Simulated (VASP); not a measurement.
# H27C3N5O3 in VASP: further runs

Runs on H27C3N5O3. Level: PBE+D3(BJ). Tasks: single point.

Program: VASP 6.6.1. These are calculated values, not measurements. Logs are shortened: lines on timing, memory, paths and dates and some standing lists are left out, and cuts for length are marked.

## 1. The cell of the first run

The cell holds a disordered packing, 38 atoms: a = 7.580 Å, b = 7.580 Å, c = 7.580 Å, α = 90.00°, β = 90.00°, γ = 90.00°.

## 2. Single point, PBE+D3(BJ)

INCAR reads:

```
PREC     = Accurate       # precision mode
ENCUT    = 520            # plane-wave cutoff, eV
EDIFF    = 1E-6           # SCF threshold, eV
ISMEAR   = -1             # smearing method
SIGMA    = 0.02           # smearing width, eV
LREAL    = Auto         
LASPH    = T              # aspherical terms in the spheres
NELM     = 120            # most SCF steps
ALGO     = Normal         # electronic algorithm
ISIF     = 2              # what is computed and relaxed
LWAVE    = F              # write WAVECAR
LCHARG   = T              # write CHGCAR
GGA      = PE             # functional
IVDW     = 12             # dispersion correction
LELF     = T              # ELF
LVHAR    = T            
NBANDS   = 66             # bands
GGA_COMPAT= F
```

KPOINTS reads:

```
regular mesh
0
Gamma
  1 1 1
```

POSCAR reads:

```
H27C3N5O3
1.0
    7.5804670000      0.0000000000      0.0000000000
    0.0000000000      7.5804670000      0.0000000000
    0.0000000000      0.0000000000      7.5804670000
C O H N
3 3 27 5
Direct
    0.0479126154      0.2295241177      0.3277370642
    0.2931085908      0.6971997899      0.9029390933
    0.5426446682      1.0183409545      0.6328501925
   -0.1407037324      0.2257512631      0.3458362130
    0.2063461262      0.5896866248      1.0258470883
    0.7140193342      1.0861863788      0.6852875951
    0.0845462423      0.3346627589      0.2422278205
   -0.1570351800      0.1650821777      0.4582435357
    0.1143597090      0.2531902058      0.4608159365
    0.0910366076      0.0989780709      0.2763286220
    0.4365957928      0.6789027642      0.9075430313
    0.1005083196      0.5371436878      0.9653363045
    0.2648781401      0.6723728235      0.7638711441
    0.2370434434      0.8357532590      0.9347181381
    0.5531849159      1.0063364170      0.4909723900
    0.7217497286      1.0525472903      0.8200154423
    0.5334236004      0.8830062844      0.6855250475
    0.4295777556      1.0954602137      0.6816862338
    0.8295003461      0.7222642088      0.4113994560
    1.0333004550      0.7495712335      0.4751686143
    0.8838901350      0.8959078643      0.5424731748
    0.8855918771      0.5506916658      0.7393607808
    0.9890155844      0.3725100314      0.7391365202
    0.8025626917      0.4022047718      0.8514910757
    0.7152197879      0.4950750396      0.1208368825
    0.6399473806      0.4219397037      0.2975278436
    0.5062353019      0.5257327814      0.1692903617
    0.3591599304      0.7294273559      0.4529668159
    0.3727738674      0.5220390775      0.4893497986
    0.2825419595      0.5841064937      0.3158776366
    0.5714555581      0.9591097752      0.0455117079
    0.7823924304      0.8912511591      0.0778711918
    0.7438591844      1.0856587068      0.1035688171
    0.9216582567      0.8146463800      0.4343268033
    0.9267370994      0.4573728769      0.8292101265
    0.6291696804      0.5334236004      0.2216749971
    0.2909187521      0.6088543094      0.4478879731
    0.7050093352      0.9815226423      0.0193523697
```

Potentials or basis: VASP PAW PBE potentials, release 64 (C, O, H, N).

Launch:

```bash
cat potpaw_PBE.64/C/POTCAR potpaw_PBE.64/O/POTCAR potpaw_PBE.64/H/POTCAR potpaw_PBE.64/N/POTCAR > POTCAR
mpirun -np 1 vasp_gam > vasp.out
```

OUTCAR:

```text
PREC = Accurate
   ENCUT = 520
   EDIFF = 1E-6
   ISMEAR = -1
   LREAL = Auto
   LASPH = T
   NELM = 120
   ISIF = 2
   GGA = PE
   IVDW = 12
 IVDW          = 12

 ion  position               nearest neighbor table
   1  0.048  0.230  0.328-   7 1.06  10 1.11   9 1.14   4 1.44
   2  0.293  0.697  0.903-  13 1.09  11 1.10  14 1.16   5 1.40
   3  0.543  0.018  0.633-  15 1.08  18 1.10  17 1.10   6 1.45
   4  0.859  0.226  0.346-   8 0.98   1 1.44
   5  0.206  0.590  0.026-  12 1.01   2 1.40
   6  0.714  0.086  0.685-  16 1.05   3 1.45
   7  0.085  0.335  0.242-   1 1.06
   8  0.843  0.165  0.458-   4 0.98
   9  0.114  0.253  0.461-   1 1.14
  10  0.091  0.099  0.276-   1 1.11
  11  0.437  0.679  0.908-   2 1.10
  12  0.101  0.537  0.965-   5 1.01
[... 19 lines left out ...]
  32  0.782  0.891  0.078-  38 1.00
  33  0.744  0.086  0.104-  38 1.06
  34  0.922  0.815  0.434-  19 1.00  20 1.03  21 1.06
  35  0.927  0.457  0.829-  22 1.03  24 1.04  23 1.05
  36  0.629  0.533  0.222-  27 1.01  26 1.03  25 1.05
  37  0.291  0.609  0.448-  29 0.96  30 1.02  28 1.05
  38  0.705  0.982  0.019-  32 1.00  31 1.05  33 1.06

  LATTYP: Found a simple cubic cell.
 ALAT       =     7.5804670000

  Lattice vectors:

 A1 = (   7.5804670000,   0.0000000000,   0.0000000000)
 A2 = (   0.0000000000,   7.5804670000,   0.0000000000)
 A3 = (   0.0000000000,   0.0000000000,   7.5804670000)

Analysis of symmetry for initial positions (statically):
=====================================================================
 Subroutine PRICEL returns:
 Original cell was already a primitive cell.

 Routine SETGRP: Setting up the symmetry group for a
 simple cubic supercell.

 Subroutine GETGRP returns: Found  1 space group operations
 (whereof  1 operations were pure point group operations)
 out of a pool of 48 trial point group operations.

The static configuration has the point symmetry C_1 .

Analysis of symmetry for dynamics (positions and initial velocities):
=====================================================================
 Subroutine PRICEL returns:
 Original cell was already a primitive cell.

 Routine SETGRP: Setting up the symmetry group for a
 simple cubic supercell.

 Subroutine GETGRP returns: Found  1 space group operations
 (whereof  1 operations were pure point group operations)
 out of a pool of 48 trial point group operations.

The dynamic configuration has the point symmetry C_1 .

 Subroutine INISYM returns: Found  1 space group operations
 (whereof  1 operations are pure point group operations),
 and found     1 'primitive' translations

[... 149 lines left out ...]
   ISYM   =      2    0-nonsym 1-usesym 2-fastsym
   POTIM  = 0.5000    time-step for ionic-motion
   TEBEG  =    0.0;   TEEND  =   0.0 temperature during run
   PSTRESS=    0.0 pullay stress
   NELECT =      82.0000    total number of electrons
   NUPDOWN=      -1.0000    fix difference up-down
   EMIN   =  10.00;   EMAX   =-10.00  energy-range for DOS
   EFERMI =   0.00;   METHOD = LEGACY
   ISMEAR =    -1;   SIGMA  =   0.02  broadening in eV -4-tet -1-fermi 0-gaus
   EFERMI_NEDOS =   21; number of points for ismear=-14 and -15
   IALGO  =     38    algorithm
   IMIX   =      4    mixing-type and parameters
     AMIX     =   0.40;   BMIX     =  1.00
     AMIX_MAG =   1.60;   BMIX_MAG =  1.00
  volume/ion in A,a.u.               =      11.46        77.36
  Fermi-wavevector in a.u.,A,eV,Ry     =   0.938246  1.773028 11.977290  0.880306
  Thomas-Fermi vector in A             =   2.065439
   LORBIT       =      0    0 simple, 1 ext, 2 COOP (PROOUT), +10 PAW based schemes
   GGA     = PE    functional components
   LHFCALC =     F    Hartree Fock is set to
   AEXX    =    0.0000 exact exchange contribution
   IVDW    =    12    specifies the selected vdW correction
   LEPSILON=     F    determine dielectric tensor
   LRPA    =     F    only Hartree local field effects (RPA)
 non-spin polarized calculation
  energy-cutoff  :      520.00
  volume of cell :      435.60
 maximum number of plane-waves:      5877
   NGX = 29   NGY = 29   NGZ = 29

 number of electron      81.9999995 magnetization

 Free energy of the ion-electron system (eV)
  ---------------------------------------------------
  ext. energy  EPLUGINS =         0.00000000
  ---------------------------------------------------
  free energy    TOTEN  =      -189.36598909 eV

  energy without entropy =     -189.36598909  energy(sigma->0) =     -189.36598909

 E-fermi :  -2.3220     XC(G=0):  -6.1113

 val. band max:       -2.8025004902   @ k =   0.0000   0.0000   0.0000
 cond. band min:       0.8412952365   @ k =   0.0000   0.0000   0.0000
 fundamental gap:      3.6437957267
 Fermi energy:        -2.3220376559

 k-point     1 :       0.0000    0.0000    0.0000
  band No.  band energies     occupation
      1     -22.5793      2.00000
      2     -22.3955      2.00000
      3     -21.9397      2.00000
      4     -19.1382      2.00000
      5     -18.9611      2.00000
      6     -18.6785      2.00000
[... 45 lines left out ...]
     52       4.8326      0.00000
     53       4.8949      0.00000
 [bands above 53 left out]

------------------------ aborting loop because EDIFF is reached ----------------------------------------

 Edisp (eV)   -1.20575

 E8    (eV) :    -0.2516

  FORCE on cell =-STRESS in cart. coord.  units (eV):
  Direction    XX          YY          ZZ          XY          YZ          ZX
  --------------------------------------------------------------------------------------
  -------------------------------------------------------------------------------------
  Total      -2.72934     1.40169    -2.87914     0.10574    -4.71019     1.12131
  in kB     -10.03876     5.15556   -10.58975     0.38891   -17.32451     4.12430
  external pressure =       -5.16 kB  Pullay stress =        0.00 kB

 VOLUME and BASIS-vectors are now :
 -----------------------------------------------------------------------------
  energy-cutoff  :      520.00
  volume of cell :      435.60
      direct lattice vectors                 reciprocal lattice vectors
     7.580467000  0.000000000  0.000000000     0.131917994  0.000000000  0.000000000
     0.000000000  7.580467000  0.000000000     0.000000000  0.131917994  0.000000000
     0.000000000  0.000000000  7.580467000     0.000000000  0.000000000  0.131917994

 POSITION                                       TOTAL-FORCE (eV/Angst)
 -----------------------------------------------------------------------------------
      0.36320      1.73990      2.48440         0.196508     -1.079204      1.242581
      2.22190      5.28510      6.84470        -0.852660      1.758972      0.222883
      4.11350      0.13903      4.79730         1.402996     -0.468026      0.498992
      6.51387      1.71130      2.62160         0.279308      0.245882      0.215174
      1.56420      4.47010      0.19593        -0.107510     -1.288142      0.115945
      5.41260      0.65333      5.19480        -0.608574      0.141250      0.733068
[... 30 lines left out ...]
      2.20530      4.61540      3.39520        -1.470616      3.124654     -0.910780
      5.34430      7.44040      0.14670        -0.387855      1.884094      0.889614
 -----------------------------------------------------------------------------------
    total drift:                                0.020674     -0.002649      0.010445

  FREE ENERGIE OF THE ION-ELECTRON SYSTEM (eV)
  ---------------------------------------------------
  free  energy   TOTEN  =      -190.5717407348 eV

  energy  without entropy=     -190.5717407347  energy(sigma->0) =     -190.57174073
```

Run time: 99 s. Hardware: 1 thread of Intel Xeon (Emerald Rapids), shared host; peak memory 0.39 GiB.

Results:

| Quantity | Value |
| --- | --- |
| Free energy | -190.5717 eV |
| Pressure | -0.5 GPa |
| Largest force | 3.572 eV/Å |
| Band gap on the k mesh | 3.64 eV |
| Dispersion energy per atom | -0.032 eV |

Forces on the atoms (eV/Å):
```
C    0.197 -1.079  1.243
C   -0.853  1.759  0.223
C    1.403 -0.468  0.499
O    0.279  0.246  0.215
O   -0.108 -1.288  0.116
O   -0.609  0.141  0.733
H    0.237  0.765 -0.739
H   -0.659 -0.151  0.110
H   -0.418 -0.156 -0.935
H    0.165  0.351  0.100
H    0.193  0.478  0.560
H    0.028  0.063  0.246
H   -0.594 -0.342 -0.313
H    1.409 -0.684 -0.630
H   -0.565  0.159 -0.633
H    0.220 -0.004 -0.690
H   -0.320 -0.027 -0.030
H    0.065  0.180 -0.231
H   -0.744 -0.436 -0.117
H    0.005 -0.070 -0.207
H    0.046 -0.984 -1.118
H    0.381  0.606  0.155
H   -0.454  0.134  0.860
H    0.842 -0.351  0.187
H   -0.442  0.592  0.378
H    0.015  0.088  0.366
H   -0.371  0.106 -0.295
H   -0.462 -0.939  0.019
H    2.165 -2.212  1.352
H   -0.484  0.103 -0.411
H    1.045 -0.166  0.068
H    0.045 -1.370  0.105
H   -0.671 -0.256 -0.629
N    0.584  1.311  1.386
N   -0.708 -0.384 -1.376
N    0.994 -0.723 -0.546
N   -1.471  3.125 -0.911
N   -0.388  1.884  0.890
```

Levels at points of the mesh, in eV from the valence-band top:
```
           k point  band 37  band 38  band 39  band 40  band 41  band 42  band 43  band 44  band 45  band 46
(0.00, 0.00, 0.00)    -0.81    -0.63    -0.57    -0.39     0.00     3.64     5.41     5.72     5.82     6.17
```

Caveat: the k points lie up to 0.83 Å⁻¹ apart.

## 3. Single point, PBE+D3(BJ)

INCAR reads:

```
PREC = Accurate
ENCUT = 520
EDIFF = 1E-6
ISMEAR = -1
SIGMA = 0.02
LREAL = Auto
LASPH = T
NELM = 120
ALGO = Normal
ISIF = 2
LWAVE = F
LCHARG = T
GGA = PE
IVDW = 12
LELF = T
LVHAR = T
NBANDS = 66
GGA_COMPAT = F
```

KPOINTS reads:

```
Automatic mesh
0
Gamma
  1 1 1
```

POSCAR reads:

```
H27C3N5O3
1.0
    7.5804670000      0.0000000000      0.0000000000
    0.0000000000      7.5804670000      0.0000000000
    0.0000000000      0.0000000000      7.5804670000
C O H N
3 3 27 5
Direct
    0.0473453680      0.2200787893      0.3249667863
    0.2843624278      0.6976615029      0.8955780693
    0.5291098820      1.0281292696      0.6540494141
   -0.1336593115      0.2645087697      0.3484877647
    0.2127177653      0.5706772419      1.0186707494
    0.7013420149      1.0959483103      0.6734281674
    0.0959175734      0.3190172848      0.2226907656
   -0.1749100682      0.1676941539      0.4256465993
    0.1334746263      0.2346821113      0.4399860853
    0.0652730234      0.0727791573      0.2863675813
    0.4260555451      0.6741801000      0.8705136504
    0.1101779086      0.5083987570      0.9552577697
    0.2115568869      0.6804593965      0.7667997236
    0.2559209083      0.8256351489      0.9420395867
    0.4922388027      1.0463471446      0.5098366631
    0.7413131671      1.0495263682      0.7889355629
    0.5202054174      0.8921745850      0.6960389116
    0.4320710057      1.1210918800      0.7157738435
    0.8201737439      0.7216573860      0.3893427674
    1.0042257291      0.7604148926      0.5030428864
    0.8242236263      0.8879664010      0.5335819020
    0.8828875582      0.5250204242      0.7354032410
    0.9474482245      0.3089387501      0.7586471915
    0.7824451976      0.3609276315      0.8557784105
    0.7216705778      0.4853658752      0.1603858971
    0.6356072785      0.4440491595      0.3589620534
    0.5152980680      0.4867773978      0.1805297747
    0.4024026488      0.6277845415      0.4350523523
    0.2739804817      0.5003385675      0.5630655737
    0.1971910174      0.5918105046      0.3762037352
    0.6289586117      0.9277264844      0.0846122013
    0.8227461448      0.8499080598      0.0386519722
    0.8036971865      1.0546315946      0.1435399692
    0.8979921686      0.8209124847      0.4404873737
    0.8960265904      0.4231665411      0.8211631289
    0.6239061525      0.5171713036      0.2473066633
    0.2736902621      0.6053057153      0.4780708101
    0.7534232390      0.9734624529      0.0450763785
```

Potentials or basis: VASP PAW PBE potentials, release 64 (C, O, H, N).

Launch:

```bash
cat potpaw_PBE.64/C/POTCAR potpaw_PBE.64/O/POTCAR potpaw_PBE.64/H/POTCAR potpaw_PBE.64/N/POTCAR > POTCAR
mpirun -np 1 vasp_gam > vasp.out
```

Run time: 71 s. Hardware: 1 thread of Intel Xeon 8481C, shared host; peak memory 0.4 GiB.

The run converged. Its results:

- Free energy: -190.1711 eV
- Pressure: -1.1 GPa
- Largest force: 3.070 eV/Å
- Band gap on the k mesh: 3.74 eV
- Dispersion energy per atom: -0.032 eV

Forces on the atoms (eV/Å):
```
C    1.040 -0.360 -1.880
C   -1.103 -2.032 -1.128
C   -1.198  1.782 -1.728
O    0.160 -1.264  0.861
O   -0.772 -0.745 -0.600
O    0.777 -0.192  0.224
H   -0.077 -1.140  0.609
H   -0.356  0.539  0.035
H   -0.158  0.284  0.572
H   -0.239  1.565  0.002
H   -0.098  0.098  0.205
H    0.901  0.669  0.820
H    0.729  0.357  0.539
H    0.095  1.608  0.572
H    0.347 -0.696  0.776
H    0.131  0.193  0.503
H   -0.377 -0.385  0.100
H    0.161 -0.749  0.411
H    0.045  0.286  0.060
H   -0.424  0.455 -0.280
H    0.303 -0.276 -0.213
H   -0.463 -0.255 -0.415
H    0.111  1.645  0.000
H   -0.774  0.868  0.165
H    0.353 -0.141  0.504
H    0.108 -0.332 -0.346
H   -1.419 -0.250 -0.201
H   -0.873 -0.159  0.181
H   -0.131  0.070 -0.569
H   -1.241 -0.674 -1.920
H    0.779  0.668 -0.083
H   -0.409  1.859  0.463
H   -0.185 -0.703 -0.377
N    0.100 -0.476  0.456
N    1.416 -2.026  0.239
N    0.701  0.975 -0.116
N    2.233  0.720  1.979
N   -0.197 -1.783 -0.419
```

Stress tensor (GPa, compression positive):
```
-0.14  0.16  0.20
 0.16 -2.59  0.42
 0.20  0.42 -0.69
```

Levels at points of the mesh, in eV from the valence-band top:
```
           k point  band 39  band 40  band 41  band 42  band 43  band 44
(0.00, 0.00, 0.00)    -0.36    -0.25     0.00     3.74     5.59     5.83
```

Caveat: the k points lie up to 0.83 Å⁻¹ apart.
